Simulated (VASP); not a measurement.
# Al2Pt in VASP: notebook, part 2 of 2

VASP 6.6.1.

**3. Single point, r2SCAN**

The input, POSCAR:

```
Al2Pt
1.0
    0.0000000000      2.9731109863      2.9731109863
    2.9731109863      0.0000000000      2.9731109863
    2.9731109863      2.9731109863      0.0000000000
Al Pt
2 1
Direct
    0.2500000000      0.2500000000      0.2500000000
    0.7500000000      0.7500000000      0.7500000000
    0.0000000000      0.0000000000      0.0000000000
```

The input, INCAR.step1:

```
SYSTEM = Al2Pt
PREC = Accurate ; ENCUT = 550
ISMEAR = 0 ; SIGMA = 0.1
LREAL = .False. ; LASPH = .True.
NELM = 120 ; NBANDS = 15
GGA = PE ; ALGO = Normal
EDIFF = 1E-5 ; LWAVE = .True.
LCHARG = .False. ; GGA_COMPAT = .False.
```

The input, INCAR.step2:

```
SYSTEM = Al2Pt
PREC = Accurate ; ENCUT = 550
EDIFF = 1E-6 ; ISMEAR = 0
SIGMA = 0.1 ; LREAL = .False.
LASPH = .True. ; NELM = 120
ALGO = Normal ; ISIF = 2
LWAVE = .False. ; LCHARG = .False.
METAGGA = R2SCAN ; LMIXTAU = .True.
NBANDS = 15 ; ISTART = 1
GGA_COMPAT = .False.
```

The input, KPOINTS:

```
regular mesh
0
Gamma
  10 10 10
  0 0 0
```

Potentials or basis: VASP PAW PBE potentials, release 64 (Al, Pt).

On the command line:

```console
$ cat potpaw_PBE.64/Al/POTCAR potpaw_PBE.64/Pt/POTCAR > POTCAR
$ cp INCAR.step1 INCAR
$ mpirun -np 1 vasp_std > vasp.out
$ cp INCAR.step2 INCAR
$ mpirun -np 1 vasp_std > vasp.out
```

OUTCAR:

```text
SYSTEM = Al2Pt
   PREC = Accurate
   ENCUT = 550
   EDIFF = 1E-6
   ISMEAR = 0
   LREAL = .False.
   LASPH = .True.
   NELM = 120
   ISIF = 2
   METAGGA = R2SCAN
   ISTART = 1

 ion  position               nearest neighbor table
   1  0.250  0.250  0.250-   3 2.57   3 2.57   3 2.57   3 2.57   2 2.97   2 2.97   2 2.97   2 2.97
                             2 2.97   2 2.97
   2  0.750  0.750  0.750-   3 2.57   3 2.57   3 2.57   3 2.57   1 2.97   1 2.97   1 2.97   1 2.97
                             1 2.97   1 2.97
   3  0.000  0.000  0.000-   2 2.57   2 2.57   2 2.57   1 2.57   2 2.57   1 2.57   1 2.57   1 2.57

[... 630 lines left out ...]
  --------------------------------------------------------------------------------------
  -------------------------------------------------------------------------------------
  Total       -1.0258424     -1.0258424     -1.0258424      0.0000000      0.0000000      0.0000000
  in kB      -31.2699993    -31.2699993    -31.2699993      0.0000000      0.0000000      0.0000000
  external PRESSURE =     -31.2699993 kB  Pullay stress =       0.0000000 kB

 VOLUME and BASIS-vectors are now :
 -----------------------------------------------------------------------------
  energy-cutoff  :      550.00
  volume of cell :       52.56
      direct lattice vectors                 reciprocal lattice vectors
     0.000000000  2.973110986  2.973110986    -0.168174011  0.168174011  0.168174011
     2.973110986  0.000000000  2.973110986     0.168174011 -0.168174011  0.168174011
     2.973110986  2.973110986  0.000000000     0.168174011  0.168174011 -0.168174011

 POSITION                                       TOTAL-FORCE (eV/Angst)
 -----------------------------------------------------------------------------------
      1.48656      1.48656      1.48656        -0.000000     -0.000000     -0.000000
      4.45967      4.45967      4.45967         0.000000      0.000000      0.000000
      0.00000      0.00000      0.00000         0.000000      0.000000      0.000000
 -----------------------------------------------------------------------------------
    total drift:                                0.000000     -0.000000      0.000000

  FREE ENERGIE OF THE ION-ELECTRON SYSTEM (eV)
  ---------------------------------------------------
  free  energy   TOTEN  =       -67.9034975545 eV

  energy  without entropy=      -67.8984133972  energy(sigma->0) =      -67.90095548
```

OSZICAR.step1:

```text
N       E                     dE             d eps       ncg     rms          rms(c)
DAV:   1     0.516144016424E+02    0.51614E+02   -0.68332E+03  1410   0.953E+02
DAV:   2    -0.151854330784E+02   -0.66800E+02   -0.58152E+02  1697   0.170E+02
DAV:   3    -0.168056099015E+02   -0.16202E+01   -0.15847E+01  1796   0.251E+01
DAV:   4    -0.168194853912E+02   -0.13875E-01   -0.13873E-01  1705   0.272E+00
DAV:   5    -0.168197266811E+02   -0.24129E-03   -0.24129E-03  1809   0.377E-01    0.831E+00
DAV:   6    -0.163730349666E+02    0.44669E+00   -0.18951E+00  1683   0.124E+01    0.217E+00
DAV:   7    -0.162921683217E+02    0.80867E-01   -0.15231E-01  1648   0.367E+00    0.163E+00
DAV:   8    -0.162625459148E+02    0.29622E-01   -0.30784E-02  1676   0.146E+00    0.252E-01
DAV:   9    -0.162625826887E+02   -0.36774E-04   -0.14337E-03  1777   0.322E-01    0.161E-01
DAV:  10    -0.162627398692E+02   -0.15718E-03   -0.26340E-04  1557   0.111E-01    0.163E-02
DAV:  11    -0.162627385167E+02    0.13525E-05   -0.11367E-05  1377   0.326E-02
   1 F= -.16262739E+02 E0= -.16260284E+02  d E =-.491002E-02
```

It took 81 s on 1 thread of Intel Xeon 8259CL, shared host; peak memory 0.21 GiB.

Results:

```
Free energy            : -67.9035 eV
Pressure               : -3.1 GPa
Band gap on the k mesh : zero (bands 8 and 9 overlap by 5.63 eV)
```

Caveat: the cell stands under tension; the PAW data sets were made with another functional, which shifts forces and pressure a little; spin-orbit coupling is left out, which moves the levels of the heavy elements.

**4. Single point, PBE (15.42 Å³/atom)**

This run uses another cell than the first one, of 15.42 Å³/atom.

The input, INCAR:

```
PREC     = Accurate       # precision mode
ENCUT    = 500            # plane-wave cutoff, eV
EDIFF    = 1E-6           # SCF threshold, eV
ISMEAR   = 0              # smearing method
SIGMA    = 0.1            # smearing width, eV
LREAL    = False          # projectors in reciprocal space
LASPH    = True           # aspherical terms in the spheres
NELM     = 120            # most SCF steps
ALGO     = Normal         # electronic algorithm
ISIF     = 2              # what is computed and relaxed
LWAVE    = False          # write WAVECAR
LCHARG   = False          # write CHGCAR
GGA      = PE             # functional
NBANDS   = 15             # bands
GGA_COMPAT= False
```

The input, KPOINTS:

```
regular mesh
0
Gamma
  10 10 10
```

The input, POSCAR:

```
Al2Pt
1.0
    0.0000000000      2.8490846034      2.8490846034
    2.8490846034      0.0000000000      2.8490846034
    2.8490846034      2.8490846034      0.0000000000
Al Pt
2 1
Direct
    0.2500000000      0.2500000000      0.2500000000
    0.7500000000      0.7500000000      0.7500000000
    0.0000000000      0.0000000000      0.0000000000
```

On the command line:

```console
$ cat potpaw_PBE.64/Al/POTCAR potpaw_PBE.64/Pt/POTCAR > POTCAR
$ mpirun -np 1 vasp_std > vasp.out
```

Run time: 12 s. Hardware: 1 thread of AMD EPYC 9R45 (Zen 5), shared host; peak memory 0.15 GiB.

Results (log left out):

```
Free energy            : -15.8824 eV
Pressure               : 21.8 GPa
Band gap on the k mesh : zero (bands 8 and 9 overlap by 5.71 eV)
```

Levels at points of the mesh, in eV from the Fermi level:
| k point | band 4 | band 5 | band 6 | band 7 | band 8 | band 9 | band 10 | band 11 | band 12 | band 13 |
| --- | --- | --- | --- | --- | --- | --- | --- | --- | --- | --- |
| (0.00, 0.00, 0.00) | -5.66 | -4.18 | -4.18 | 3.82 | 3.90 | 3.90 | 3.90 | 6.06 | 6.06 | 6.06 |
| (0.50, 0.00, 0.00) | -5.32 | -4.07 | -3.90 | -3.90 | 1.03 | 1.03 | 3.97 | 5.64 | 5.64 | 6.46 |
| (0.50, 0.50, 0.00) | -4.21 | -4.21 | -3.76 | -3.57 | -1.82 | -1.82 | 3.55 | 3.95 | 8.11 | 11.69 |

Caveat: the cell stands under pressure; spin-orbit coupling is left out, which moves the levels of the heavy elements.

**5. Single point, PBE (15.94 Å³/atom)**

This run uses another cell than the first one, of 15.94 Å³/atom.

The input, INCAR:

```
PREC = Accurate
ENCUT = 500
EDIFF = 1E-6
ISMEAR = 0
SIGMA = 0.1
LREAL = F
LASPH = T
NELM = 120
ALGO = Normal
ISIF = 2
LWAVE = F
LCHARG = F
GGA = PE
NBANDS = 15
GGA_COMPAT = F
```

KPOINTS is that of step 4.

The input, POSCAR:

```
Al2Pt
1.0
    0.0000000000      2.8810994696      2.8810994696
    2.8810994696      0.0000000000      2.8810994696
    2.8810994696      2.8810994696      0.0000000000
Al Pt
2 1
Direct
    0.2500000000      0.2500000000      0.2500000000
    0.7500000000      0.7500000000      0.7500000000
    0.0000000000      0.0000000000      0.0000000000
```

Potentials or basis: VASP PAW PBE potentials, release 64 (Al, Pt).

On the command line:

```console
$ cat potpaw_PBE.64/Al/POTCAR potpaw_PBE.64/Pt/POTCAR > POTCAR
$ mpirun -np 1 vasp_std > vasp.out
```

OUTCAR:

```text
PREC = Accurate
   ENCUT = 500
   EDIFF = 1E-6
   ISMEAR = 0
   LREAL = F
   LASPH = T
   NELM = 120
   ISIF = 2
   GGA = PE

 ion  position               nearest neighbor table
   1  0.250  0.250  0.250-   3 2.50   3 2.50   3 2.50   3 2.50   2 2.88   2 2.88   2 2.88   2 2.88
                             2 2.88   2 2.88
   2  0.750  0.750  0.750-   3 2.50   3 2.50   3 2.50   3 2.50   1 2.88   1 2.88   1 2.88   1 2.88
                             1 2.88   1 2.88
   3  0.000  0.000  0.000-   2 2.50   2 2.50   2 2.50   1 2.50   2 2.50   1 2.50   1 2.50   1 2.50

  LATTYP: Found a face centered cubic cell.
 ALAT       =     5.7621989392

  Lattice vectors:

 A1 = (   0.0000000000,   2.8810994696,   2.8810994696)
 A2 = (   2.8810994696,   0.0000000000,   2.8810994696)
 A3 = (   2.8810994696,   2.8810994696,   0.0000000000)

Analysis of symmetry for initial positions (statically):
=====================================================================
 Subroutine PRICEL returns:
 Original cell was already a primitive cell.

 Routine SETGRP: Setting up the symmetry group for a
 face centered cubic supercell.

 Subroutine GETGRP returns: Found 48 space group operations
 (whereof 48 operations were pure point group operations)
[... 178 lines left out ...]
      3       3.3633      2.00000
      4       3.3633      2.00000
      5       4.8048      2.00000
      6       4.8048      2.00000
      7      12.3819      0.00000
      8      12.7079      0.00000
      9      12.7079      0.00000
     10      12.7079      0.00000
     11      14.6886      0.00000
     12      14.6886      0.00000
     13      14.6886      0.00000
     14      15.4549      0.00000
[... 401 lines left out ...]
      2       2.5188      2.00000
      3       3.7000      2.00000
      4       4.2253      2.00000
      5       4.4256      2.00000
      6       5.2317      2.00000
      7       6.3791      2.00000
      8       8.1628      2.00000
      9       8.1723      2.00000
     10      12.4616      0.00000
     11      12.9346      0.00000
     12      16.5838      0.00000
     13      17.5510      0.00000
     14      18.4370      0.00000
     15      18.8021      0.00000

 [... further k-points ...]
[... 5 lines left out ...]
  --------------------------------------------------------------------------------------
  -------------------------------------------------------------------------------------
  Total        4.4460298      4.4460298      4.4460298      0.0000000      0.0000000      0.0000000
  in kB      148.9286318    148.9286318    148.9286318      0.0000000      0.0000000      0.0000000
  external PRESSURE =     148.9286318 kB  Pullay stress =       0.0000000 kB

 VOLUME and BASIS-vectors are now :
 -----------------------------------------------------------------------------
  energy-cutoff  :      500.00
  volume of cell :       47.83
      direct lattice vectors                 reciprocal lattice vectors
     0.000000000  2.881099470  2.881099470    -0.173544859  0.173544859  0.173544859
     2.881099470  0.000000000  2.881099470     0.173544859 -0.173544859  0.173544859
     2.881099470  2.881099470  0.000000000     0.173544859  0.173544859 -0.173544859

 POSITION                                       TOTAL-FORCE (eV/Angst)
 -----------------------------------------------------------------------------------
      1.44055      1.44055      1.44055         0.000000     -0.000000     -0.000000
      4.32165      4.32165      4.32165        -0.000000      0.000000      0.000000
      0.00000      0.00000      0.00000         0.000000      0.000000      0.000000
 -----------------------------------------------------------------------------------
    total drift:                                0.000000     -0.000000     -0.000000

  FREE ENERGIE OF THE ION-ELECTRON SYSTEM (eV)
  ---------------------------------------------------
  free  energy   TOTEN  =       -16.0624305545 eV

  energy  without entropy=      -16.0568288148  energy(sigma->0) =      -16.05962968
```

stdout:

```text
POSCAR found type information on POSCAR AlPt
 POSCAR found :  2 types and       3 ions
 scaLAPACK will be used
 LDA part: xc-table for (Slater+PW92), standard interpolation
 POSCAR, INCAR and KPOINTS ok, starting setup
 FFT: planning ... GRIDC
 FFT: planning ... GRID_SOFT
 FFT: planning ... GRID
 WAVECAR not read
 entering main loop
```

It took 13 s on 1 thread of AMD EPYC 9R45 (Zen 5), shared host; peak memory 0.15 GiB.

What came out:

* Free energy: -16.0624 eV
* Pressure: 14.9 GPa
* Band gap on the k mesh: zero (bands 8 and 9 overlap by 5.63 eV)

Caveat: the cell stands under pressure; spin-orbit coupling is left out, which moves the levels of the heavy elements.

**6. Single point, PBE**

This run uses another cell than the first one, of 17.46 Å³/atom.

The input, INCAR:

```
SYSTEM = Al2Pt
PREC = Accurate
ENCUT = 500
EDIFF = 1E-6
ISMEAR = 0
SIGMA = 0.2
LREAL = .FALSE.
LASPH = .TRUE.
NELM = 120
ALGO = Normal
ISIF = 2
LWAVE = .FALSE.
LCHARG = .FALSE.
GGA = PE
NBANDS = 15
GGA_COMPAT = .FALSE.
```

The input, KPOINTS:

```
Automatic mesh
0
G
  7 7 7
  0 0 0
```

The input, POSCAR:

```
Al2Pt
1.0
    2.0914080855      1.2074750222      3.4565219231
   -2.0914080855      1.2074750222      3.4565219231
    0.0000000000     -2.4149500413      3.4565219242
Al Pt
2 1
Direct
    0.2486486158      0.2486486158      0.2486486158
    0.7513513842      0.7513513842      0.7513513842
    0.0000000000      0.0000000000      0.0000000000
```

Potentials or basis: VASP PAW PBE potentials, release 64 (Al, Pt).

On the command line:

```console
$ cat potpaw_PBE.64/Al/POTCAR potpaw_PBE.64/Pt/POTCAR > POTCAR
$ mpirun -np 1 vasp_std > vasp.out
```

It took 13 s on 1 thread of AMD EPYC 9R45 (Zen 5), shared host; peak memory 0.16 GiB.

It converged, with:

| Item | Value |
| --- | --- |
| Free energy | -16.2612 eV |
| Pressure | 0.3 GPa |
| Band gap on the k mesh | zero (bands 8 and 9 overlap by 4.98 eV) |

Stress tensor (GPa, compression positive):
```
 0.57  0.00  0.00
 0.00  0.57  0.00
 0.00  0.00 -0.19
```

Levels at points of the mesh, in eV from the Fermi level:
```
           k point  band 5  band 6  band 7  band 8  band 9  band 10  band 11  band 12
(0.00, 0.00, 0.00)   -3.62   -3.62    2.85    3.72    3.90     3.90     5.26     5.38
```

Caveat: spin-orbit coupling is left out, which moves the levels of the heavy elements.

**7. The runs side by side**

| level | cell | k mesh | cutoff (eV) | smearing | gap on the mesh (eV) | pressure (GPa) |
| --- | --- | --- | --- | --- | --- | --- |
| r2SCAN | a = 4.205 Å, angles 60.0°, 3 atoms, atomic positions A | 10 × 10 × 10 | 550 | gaussian 0.1 eV | none | -3.1 |
| PBE | a = 4.029 Å, angles 60.0°, 3 atoms, atomic positions A | 10 × 10 × 10 | 500 | gaussian 0.1 eV | none | 21.8 |
| PBE | a = 4.074 Å, angles 60.0°, 3 atoms, atomic positions A | 10 × 10 × 10 | 500 | gaussian 0.1 eV | none | 14.9 |
| PBE | a = 4.217 Å, angles 59.5°, 3 atoms, atomic positions B | 7 × 7 × 7 | 500 | gaussian 0.2 eV | none | 0.3 |

Alike in all rows: task single point; potentials or basis VASP PAW PBE potentials, release 64 (Al, Pt); no spin polarisation.

Caveats: spin-orbit coupling is left out, which moves the levels of the heavy elements; the cell stands under pressure (at least some runs); the cell stands under tension (at least some runs); the PAW data sets were made with another functional, which shifts forces and pressure a little (at least some runs).

Absolute energies hang on the potentials; compare differences alone.
